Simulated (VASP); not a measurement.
# Ir (C2/m) in VASP: single point with PBE

Aim: the single point of Ir with PBE.

Program: VASP 6.6.1. These are calculated values, not measurements. Logs are shortened: lines on timing, memory, paths and dates and some standing lists are left out, and cuts for length are marked.

### 1 The cell of the first run

It takes space group C2/m (No. 12, monoclinic). The conventional cell has a = 9.525 Å, b = 6.732 Å, c = 4.435 Å, α = 90.00°, β = 116.30°, γ = 90.00°. Within 1.9 Å of Ir (site symmetry m) lie 1 Ir at 1.43 Å. Ir (site symmetry m) has 1 Ir at 1.43 Å within 1.9 Å. Within 1.9 Å of Ir (site symmetry 1) lie 1 Ir at 1.44 Å.

### 2 Single point, PBE

The input, INCAR:

```
SYSTEM = Ir
PREC     = Accurate       ! precision mode
ENCUT    = 560            ! plane-wave cutoff, eV
EDIFF    = 1E-6           ! SCF threshold, eV
ISMEAR   = 0              ! smearing method
SIGMA    = 0.1            ! smearing width, eV
LREAL    = .False.        ! projectors in reciprocal space
LASPH    = .True.         ! aspherical terms in the spheres
NELM     = 120            ! most SCF steps
ALGO     = Normal         ! electronic algorithm
ISIF     = 2              ! what is computed and relaxed
LWAVE    = .False.        ! write WAVECAR
LCHARG   = .False.        ! write CHGCAR
GGA      = PE             ! functional
NBANDS   = 78             ! bands
GGA_COMPAT= .False.
```

The input, KPOINTS:

```
regular mesh
0
Gamma
  4 4 4
  0 0 0
```

The input, POSCAR:

```
Ir
1.0
    4.7622747297     -3.3658586640      0.0000000000
    4.7622747297      3.3658586640      0.0000000000
   -1.9649492099      0.0000000000      3.9757644435
Ir
8
Direct
    0.8260000000      0.8260000000      0.1740000000
    0.1740000000      0.1740000000      0.8260000000
    0.2480000000      0.2480000000      0.1860000000
    0.7520000000      0.7520000000      0.8140000000
    0.7691000000      0.3029000000      0.1810000000
    0.6971000000      0.2309000000      0.8190000000
    0.2309000000      0.6971000000      0.8190000000
    0.3029000000      0.7691000000      0.1810000000
```

Potentials or basis: VASP PAW PBE potentials, release 64 (Ir_sv_GW).

Launch:

```console
> cat potpaw_PBE.64/Ir_sv_GW/POTCAR > POTCAR
> mpirun -np 1 vasp_std > vasp.out
```

OUTCAR:

```text
SYSTEM = Ir
   PREC = Accurate
   ENCUT = 560
   EDIFF = 1E-6
   ISMEAR = 0
   LREAL = .False.
   LASPH = .True.
   NELM = 120
   ISIF = 2
   GGA = PE

 ion  position               nearest neighbor table
   1  0.826  0.826  0.174-   4 1.43   5 2.68   8 2.68   7 3.04   6 3.04   7 3.13   6 3.13   5 3.19
                             8 3.19   4 3.21   2 3.29
   2  0.174  0.174  0.826-   3 1.43   6 2.68   7 2.68   5 3.04   8 3.04   5 3.13   8 3.13   7 3.19
                             6 3.19   3 3.21   1 3.29
   3  0.248  0.248  0.186-   2 1.43   5 2.70   8 2.70   7 3.05   6 3.05   7 3.08   6 3.08   8 3.17
                             5 3.17   2 3.21
   4  0.752  0.752  0.814-   1 1.43   6 2.70   7 2.70   5 3.05   8 3.05   5 3.08   8 3.08   6 3.17
                             7 3.17   1 3.21
   5  0.769  0.303  0.181-   6 1.44   1 2.68   3 2.70   2 3.04   4 3.05   4 3.08   2 3.13   8 3.14
                             3 3.17   1 3.19   6 3.19
   6  0.697  0.231  0.819-   5 1.44   2 2.68   4 2.70   1 3.04   3 3.05   3 3.08   1 3.13   7 3.14
                             4 3.17   2 3.19   5 3.19
   7  0.231  0.697  0.819-   8 1.44   2 2.68   4 2.70   1 3.04   3 3.05   3 3.08   1 3.13   6 3.14
                             4 3.17   2 3.19   8 3.19
   8  0.303  0.769  0.181-   7 1.44   1 2.68   3 2.70   2 3.04   4 3.05   4 3.08   2 3.13   5 3.14
                             3 3.17   1 3.19   7 3.19

 -----------------------------------------------------------------------------
|                                                                             |
|           W    W    AA    RRRRR   N    N  II  N    N   GGGG   !!!           |
|           W    W   A  A   R    R  NN   N  II  NN   N  G    G  !!!           |
|           W    W  A    A  R    R  N N  N  II  N N  N  G       !!!           |
|           W WW W  AAAAAA  RRRRR   N  N N  II  N  N N  G  GGG   !            |
|           WW  WW  A    A  R   R   N   NN  II  N   NN  G    G                |
|           W    W  A    A  R    R  N    N  II  N    N   GGGG   !!!           |
|                                                                             |
|     The distance between some ions is very small. Please check the          |
|     nearest-neighbor list in the OUTCAR file.                               |
|     I HOPE YOU KNOW WHAT YOU ARE DOING!                                     |
|                                                                             |
 -----------------------------------------------------------------------------

  LATTYP: Found a base centered monoclinic cell.
 ALAT       =     9.5245494594
 B/A-ratio  =     0.7067754078
 C/A-ratio  =     0.4656211067
 COS(beta)  =    -0.4430719219

  Lattice vectors:

 A1 = (   4.7622747297,  -3.3658586640,   0.0000000000)
 A2 = (   4.7622747297,   3.3658586640,   0.0000000000)
 A3 = (  -1.9649492099,   0.0000000000,   3.9757644435)

Analysis of symmetry for initial positions (statically):
=====================================================================
 Subroutine PRICEL returns:
 Original cell was already a primitive cell.

 Routine SETGRP: Setting up the symmetry group for a
 base centered monoclinic supercell.

 Subroutine GETGRP returns: Found  4 space group operations
 (whereof  4 operations were pure point group operations)
 out of a pool of  4 trial point group operations.

The static configuration has the point symmetry C_2h.

Analysis of symmetry for dynamics (positions and initial velocities):
=====================================================================
 Subroutine PRICEL returns:
 Original cell was already a primitive cell.

 Routine SETGRP: Setting up the symmetry group for a
 base centered monoclinic supercell.

 Subroutine GETGRP returns: Found  4 space group operations
 (whereof  4 operations were pure point group operations)
 out of a pool of  4 trial point group operations.

The dynamic configuration has the point symmetry C_2h.

 Subroutine INISYM returns: Found  4 space group operations
 (whereof  4 operations are pure point group operations),
 and found     1 'primitive' translations

----------------------------------------------------------------------------------------

                                     Primitive cell

  volume of cell :     127.4562

  direct lattice vectors                    reciprocal lattice vectors
     4.762274730 -3.365858664  0.000000000     0.104991843 -0.148550504  0.051890307
     4.762274730  3.365858664  0.000000000     0.104991843  0.148550504  0.051890307
[... 38 lines left out ...]
     0.026247961  0.037137626  0.012972577    -0.000000000  0.250000000  0.000000000
     0.000000000  0.000000000  0.062880989     0.000000000  0.000000000  0.250000000

  Length of vectors
     0.047291082  0.047291082  0.062880989

  Shift w.r.t. Gamma in fractional coordinates (k-lattice)
     0.000000000  0.000000000  0.000000000

 Subroutine IBZKPT returns following result:
 ===========================================

 Found     24 irreducible k-points:

 Following reciprocal coordinates:
            Coordinates               Weight
  0.000000  0.000000  0.000000      1.000000
  0.250000  0.000000 -0.000000      4.000000
  0.500000  0.000000 -0.000000      2.000000
  0.250000  0.250000 -0.000000      2.000000
  0.500000  0.250000  0.000000      4.000000
 -0.250000  0.250000  0.000000      2.000000
[... 16 lines left out ...]
 -0.250000  0.250000  0.500000      2.000000
  0.500000  0.500000  0.500000      1.000000
   k-points           NKPTS =     24   k-points in BZ     NKDIM =     24   number of bands    NBANDS=     78
   number of dos      NEDOS =    301   number of ions     NIONS =      8
   total plane-waves  NPLWV =  82944
   dimension x,y,z NGX =    48 NGY =   48 NGZ =   36
   dimension x,y,z NGXF=    96 NGYF=   96 NGZF=   72
   ions per type =               8
   NGX,Y,Z   is equivalent  to a cutoff of  13.68, 13.68, 13.50 a.u.
   NGXF,Y,Z  is equivalent  to a cutoff of  27.37, 27.37, 26.99 a.u.
 SYSTEM =  Ir
   PREC   = accura    normal or accurate (medium, high low for compatibility)
   ISTART =      0    job   : 0-new  1-cont  2-samecut
   ICHARG =      2    charge: 1-file 2-atom 10-const
   ISPIN  =      1    spin polarized calculation?
   LNONCOLLINEAR =      F non collinear calculations
   LSORBIT =      F    spin-orbit coupling
   LASPH  =      T    aspherical Exc in radial PAW
   ENCUT  =  560.0 eV  41.16 Ry    6.42 a.u.  11.25 11.25  8.56*2*pi/ulx,y,z
   NELM   =    120;   NELMIN=  2; NELMDL= -5     # of ELM steps
   EDIFF  = 0.1E-05   stopping-criterion for ELM
   LREAL  =      F    real-space projection
   EDIFFG = 0.1E-04   stopping-criterion for IOM
   NSW    =      0    number of steps for IOM
   IBRION =     -1    ionic relax: 0-MD 1-quasi-New 2-CG
   NFREE  =      0    steps in history (QN), initial steepest desc. (CG)
   ISIF   =      2    stress and relaxation
   ISYM   =      2    0-nonsym 1-usesym 2-fastsym
   POTIM  = 0.5000    time-step for ionic-motion
   TEBEG  =    0.0;   TEEND  =   0.0 temperature during run
   PSTRESS=    0.0 pullay stress
   NELECT =     136.0000    total number of electrons
   NUPDOWN=      -1.0000    fix difference up-down
   EMIN   =  10.00;   EMAX   =-10.00  energy-range for DOS
   EFERMI =   0.00;   METHOD = LEGACY
   ISMEAR =     0;   SIGMA  =   0.10  broadening in eV -4-tet -1-fermi 0-gaus
   EFERMI_NEDOS =   21; number of points for ismear=-14 and -15
   IALGO  =     38    algorithm
   IMIX   =      4    mixing-type and parameters
     AMIX     =   0.40;   BMIX     =  1.00
     AMIX_MAG =   1.60;   BMIX_MAG =  1.00
  volume/ion in A,a.u.               =      15.93       107.51
  Fermi-wavevector in a.u.,A,eV,Ry     =   1.672890  3.161304 38.076750  2.798562
  Thomas-Fermi vector in A             =   2.757958
   LORBIT       =      0    0 simple, 1 ext, 2 COOP (PROOUT), +10 PAW based schemes
   GGA     = PE    functional components
   LHFCALC =     F    Hartree Fock is set to
   AEXX    =    0.0000 exact exchange contribution
   IVDW    =     0    specifies the selected vdW correction
   LEPSILON=     F    determine dielectric tensor
   LRPA    =     F    only Hartree local field effects (RPA)
 non-spin polarized calculation
 Gauss-broadening in eV      SIGMA  =   0.10
  energy-cutoff  :      560.00
  volume of cell :      127.46
 maximum number of plane-waves:      3848
 NGX is ok and might be reduce to    48

 number of electron     136.0000000 magnetization

 Free energy of the ion-electron system (eV)
  ---------------------------------------------------
  ext. energy  EPLUGINS =         0.00000000
  ---------------------------------------------------
  free energy    TOTEN  =       107.98300933 eV

  energy without entropy =      108.00851538  energy(sigma->0) =      107.99576235

 E-fermi :  12.6785     XC(G=0): -13.2825

 val. band max:       12.6419763851   @ k =  -0.2500   0.2500   0.2500
 cond. band min:      12.6790274514   @ k =   0.0000   0.0000   0.5000
 fundamental gap:      0.0370510663
 Fermi energy:        12.6785103993

 k-point     1 :       0.0000    0.0000    0.0000
  band No.  band energies     occupation
      1     -90.2356      2.00000
      2     -90.2348      2.00000
      3     -89.9019      2.00000
      4     -89.9009      2.00000
      5     -81.5111      2.00000
      6     -81.5064      2.00000
[... 1933 lines left out ...]
     77      16.1229      0.00000
     78      16.1761      0.00000

------------------------ aborting loop because EDIFF is reached ----------------------------------------

  FORCE on cell =-STRESS in cart. coord.  units (eV):
  Direction    XX          YY          ZZ          XY          YZ          ZX
  --------------------------------------------------------------------------------------
  -------------------------------------------------------------------------------------
  Total       20.5832687     21.3530939   1238.9848912      0.0000000      0.0000000    -10.1005805
  in kB      258.7402322    268.4172547  15574.5544192      0.0000000      0.0000000   -126.9684901
  external PRESSURE =    5367.2373020 kB  Pullay stress =       0.0000000 kB

 VOLUME and BASIS-vectors are now :
 -----------------------------------------------------------------------------
  energy-cutoff  :      560.00
  volume of cell :      127.46
      direct lattice vectors                 reciprocal lattice vectors
     4.762274730 -3.365858664  0.000000000     0.104991843 -0.148550504  0.051890307
     4.762274730  3.365858664  0.000000000     0.104991843  0.148550504  0.051890307
    -1.964949210  0.000000000  3.975764444     0.000000000  0.000000000  0.251523956

 POSITION                                       TOTAL-FORCE (eV/Angst)
 -----------------------------------------------------------------------------------
      7.52538      0.00000      0.69178        -3.010301      0.000000    218.431303
      0.03422      0.00000      3.28398         3.010301      0.000000   -218.431303
      1.99661      0.00000      0.73949         1.871513      0.000000    218.385887
      5.56299      0.00000      3.23627        -1.871513      0.000000   -218.385887
      4.74950     -1.56916      0.71961        -3.599692      2.401377    210.191145
      2.81010     -1.56916      3.25615         3.599692      2.401377   -210.191145
      2.81010      1.56916      3.25615         3.599692     -2.401377   -210.191145
      4.74950      1.56916      0.71961        -3.599692     -2.401377    210.191145
 -----------------------------------------------------------------------------------
    total drift:                               -0.000000     -0.000000      0.000000

  FREE ENERGIE OF THE ION-ELECTRON SYSTEM (eV)
  ---------------------------------------------------
  free  energy   TOTEN  =       107.9830093270 eV

  energy  without entropy=      108.0085153819  energy(sigma->0) =      107.99576235
```

It took 5.4 min on 1 thread of Intel Xeon Platinum 8259CL at 2.50GHz (Skylake/Cascade Lake), shared host; peak memory 0.36 GiB.

Results:

```yaml
Free_energy: 107.9830 eV
Pressure: 536.7 GPa
Largest_force: 218.452 eV/Å
Band_gap_on_the_k_mesh: zero (bands 68 and 69 overlap by 0.56 eV)
```

Forces on the atoms (eV/Å):
```
Ir    -3.010    0.000  218.431
Ir     3.010    0.000 -218.431
Ir     1.872    0.000  218.386
Ir    -1.872    0.000 -218.386
Ir    -3.600    2.401  210.191
Ir     3.600    2.401 -210.191
Ir     3.600   -2.401 -210.191
Ir    -3.600   -2.401  210.191
```

Levels at points of the mesh, in eV from the Fermi level:
```tsv
k point	band 65	band 66	band 67	band 68	band 69	band 70	band 71	band 72
(0.00, 0.00, 0.00)	-1.43	-1.25	-0.69	-0.18	0.97	1.32	1.51	1.87
(0.50, 0.00, 0.00)	-1.00	-0.73	-0.40	-0.24	0.13	0.54	1.01	1.07
(0.50, 0.50, 0.00)	-1.74	-1.72	0.22	0.22	0.31	0.34	1.10	2.21
(0.00, 0.00, 0.50)	-1.62	-1.42	-1.21	-0.60	0.00	1.31	1.34	1.61
(0.50, 0.00, 0.50)	-1.18	-1.14	-1.00	-0.26	1.56	1.90	1.98	2.14
(0.50, 0.50, 0.50)	-1.73	-1.41	-1.30	-0.82	1.45	1.73	1.74	1.93
```

Caveat: the k points lie up to 0.40 Å⁻¹ apart, too coarse for converged energies and pressures of a metal; atoms lie so close that the PAW spheres overlap strongly, which falsifies energies and pressures; spin-orbit coupling is left out, which moves the levels of the heavy elements; forces of over 1 eV/Å act on the atoms, so gaps and moduli don't describe the material at rest.

The gap in the log of VASP goes by the Fermi energy; the results here count the filled bands.